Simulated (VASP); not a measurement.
A run of VASP 6.6.1 is set up as follows.

Contents of INCAR:

```
PREC     = Accurate       # precision mode
ENCUT    = 600            # plane-wave cutoff, eV
EDIFF    = 1E-6           # SCF threshold, eV
ISMEAR   = 0              # smearing method
SIGMA    = 0.2            # smearing width, eV
LREAL    = False          # projectors in reciprocal space
LASPH    = True           # aspherical terms in the spheres
NELM     = 120            # most SCF steps
ALGO     = Normal         # electronic algorithm
ISIF     = 2              # what is computed and relaxed
LWAVE    = False          # write WAVECAR
LCHARG   = False          # write CHGCAR
GGA      = PE             # functional
NBANDS   = 20             # bands
GGA_COMPAT= False
```

The input KPOINTS:

```
Automatic mesh
0
Gamma
  3 3 3
```

POSCAR

```
Mg7Se
1.0
    4.5368430909      2.6193475798      2.9900252626
   -4.5368430909      2.6193475798      2.9900252626
    0.0000000000     -5.2386951596      2.9900252626
Mg Se
7 1
Direct
    0.2184540600      0.8908647509      0.5471631157
    0.5471631157      0.2184540600      0.8908647509
    0.8908647509      0.5471631157      0.2184540600
    0.5471631157      0.8908647509      0.2184540600
    0.8908647509      0.2184540600      0.5471631157
    0.2184540600      0.5471631157      0.8908647509
   -0.0022507486     -0.0022507486     -0.0022507486
    0.2948945353      0.2948945353      0.2948945353
```

Potentials or basis: VASP PAW PBE potentials, release 64 (Mg, Se).

Command:

```bash
$ cat potpaw_PBE.64/Mg/POTCAR potpaw_PBE.64/Se/POTCAR > POTCAR
$ mpirun -np 1 vasp_std > vasp.out
```

**Question.** What does it give for the band gap on the k mesh?

**Answer.** 0.01 eV (least direct gap 0.12 eV).

**Question.** Estimate the pressure.

**Answer.** -0.1 GPa.

**Question.** Estimate the largest force.

**Answer.** 0.035 eV/Å.

Forces in eV/Å, atoms in the order of the input:
```
Mg   0.000  0.008  0.001
Mg  -0.007 -0.004  0.001
Mg   0.007 -0.004  0.001
Mg  -0.007 -0.004  0.001
Mg   0.000  0.008  0.001
Mg   0.007 -0.004  0.001
Mg   0.000  0.000  0.028
Se   0.000  0.000 -0.035
```

Caveat: the smearing spreads over this small gap. A k mesh can miss the band edges.

Time and hardware: the PBE single point behind this (8 atoms in its input) needed 69 s (wall time) on one MPI rank of Intel Xeon 8481C. The host was shared with other jobs.
